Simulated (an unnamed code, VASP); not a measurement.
One calculation of W3C, two programs

```xyz
4
Lattice="2.7318 0.0000 0.0000 -0.9106 2.5755 0.0000 0.0000 0.0000 21.3159" Properties=species:S:1:pos:R:3 pbc="T T T"
W     0.9106    1.2878    4.0000
W     0.0000    0.0000    6.1580
W     0.9106    1.2878    8.3159
C     1.2141    1.7170   11.2459
```

Alike in both runs: task single point; functional PBEsol; k mesh 10 × 10 × 1; occupations gaussian, width 0.1 eV; no spin polarisation.

|  | VASP | unnamed code |
| --- | --- | --- |
| version | VASP 6.6.1 | unnamed code |
| potentials or method | VASP PAW PBE potentials, release 64 (W_sv, C) | scalar-relativistic, plane waves, PAW |
| plane-wave cutoff (eV) | 520 | 420 |
| valence electrons in the cell | 46 | 46 |

|  | VASP | unnamed code | unnamed code less VASP |
| --- | --- | --- | --- |
| gap on the k mesh at the Fermi level (eV) | none | none | - |
| rms of the force components (eV/Å) | 0.796 | 0.787 | -0.0082 |

VASP's potentials were made for PBE, not for PBEsol. Atom by atom the forces differ by 0.016 eV/Å (rms over components). A gap of «none» marks a metal or a gap that the smearing closes. With one functional, cell and mesh, what is left measures potentials, basis and numerics.

Spin-orbit coupling is off throughout.

Time and hardware:

|  | VASP | unnamed code |
| --- | --- | --- |
| wall time | not given | 18 s |
| run on | 1 core | 1 thread |
| processor | Intel Xeon 8259CL | Intel Xeon Platinum 8375C (Ice Lake) |
| launch command | `mpirun -np 1 vasp_std > vasp.out` | `dft run input.yaml --threads 1 --pin off --max-ram 3072MiB --backend cpu --events-out ev --progress --plain --runs-dir out` |

Each run was timed once on a shared host, so it is rough. A run may also have computed things that aren't shown. The unnamed code was a development build.
